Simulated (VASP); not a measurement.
Here is a VASP 6.6.1 calculation.

Contents of INCAR:

```
  PREC = Accurate
  ENCUT = 400
  EDIFF = 1E-6
  ISMEAR = 0
  SIGMA = 0.04
  LREAL = False
  LASPH = True
  NELM = 120
  ALGO = Normal
  ISIF = 2
  LWAVE = False
  LCHARG = False
  LDIPOL = True
  IDIPOL = 3
  DIPOL = 0.5 0.5 0.384
  GGA = CA
  NBANDS = 20
  GGA_COMPAT = False
  NELMDL = -8
```

The input KPOINTS:

```
Automatic mesh
0
Gamma
  12 12 1
```

File POSCAR:

```
WSe2
1.0
    3.2831601540      0.0000000000      0.0000000000
   -1.6415800770      2.8433000980      0.0000000000
    0.0000000000      0.0000000000     24.2200000000
Se W
2 1
Direct
    0.6666666667      0.3333333333      0.3153175050
    0.6666666667      0.3333333333      0.4517135065
    0.3333333333      0.6666666667      0.3835705104
```

Potentials or basis: VASP PAW LDA potentials, release 64 (Se, W_sv).

Command:

```bash
$ cat potpaw_LDA.64/Se/POTCAR potpaw_LDA.64/W_sv/POTCAR > POTCAR
$ mpirun -np 1 vasp_std > vasp.out
```

**Question.** Predict the band gap on the k mesh.

**Answer.** 1.60 eV.

**Question.** Predict the largest force.

**Answer.** 0.111 eV/Å.

Forces in eV/Å, atoms in the order of the input:
```
Se   0.000  0.000 -0.071
Se   0.000  0.000  0.111
W    0.000  0.000 -0.040
```

Caveat: spin-orbit coupling is left out, which moves the levels of the heavy elements.

The LDA single point behind this (3 atoms in its input) took 1.8 min of wall time on one MPI rank of AMD EPYC 7R43 (Zen 3). The host was shared with other jobs, which can slow a run.
